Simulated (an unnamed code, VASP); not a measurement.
## InSe in VASP and in the unnamed code

```
Se In
1.0
     4.03585    0.00000    0.00000
    -2.01792    3.49515    0.00000
     0.00000    0.00000   34.52000
Se In
2 2
Direct
  0.66667 0.33333 0.20332
  0.66667 0.33333 0.35751
  0.33333 0.66667 0.23991
  0.33333 0.66667 0.32092
```

Alike in both runs: functional r2SCAN; k mesh 12 × 12 × 1; occupations gaussian, width 0.03 eV; no spin polarisation.

The unnamed code relaxed the structure, and its values are those at the end. VASP's run is a single point on that final structure, the one shown.

|  | VASP | unnamed code |
| --- | --- | --- |
| version | VASP 6.6.1 | unnamed code |
| potentials or method | VASP PAW PBE potentials, release 64 (Se, In_d) | scalar-relativistic, plane waves, PAW |
| plane-wave cutoff (eV) | 440 | 500 |
| valence electrons in the cell | 38 | 58 |

```csv
,VASP,unnamed code,unnamed code less VASP
gap on the k mesh at the Fermi level (eV),1.94,1.95,+0.008
least direct gap on the mesh (eV),2.00,2.01,+0.007
rms of the force components (eV/Å),0.007,0.000,-0.0071
```

VASP's potentials were made for PBE, not for r2SCAN. The functional is the same, so the differences come from potentials, cutoffs and numerics. VASP's potentials hold 38 valence electrons a cell and the unnamed code's 58, so a difference there can come from the potentials and not from the codes. The unnamed code's warnings: slab cell height set, structure snapped to symmetry, xc potential rough in thin density.

Cost of the runs:

|  | VASP | unnamed code |
| --- | --- | --- |
| wall time | not given | 230 s |
| run on | 1 core | 2 threads |
| processor | virtual AMD Turin | Arm Neoverse V2 |
| launch command | `mpirun -np 1 vasp_std > vasp.out` | `dft run input.yaml --threads 2 --pin off --max-ram 5120MiB --backend cpu --events-out ev --progress --plain --runs-dir out` |

Each run was timed once on a host shared with other jobs, which can slow it. The unnamed code's time covers its whole relaxation, of 6 steps. The unnamed code was a development build.
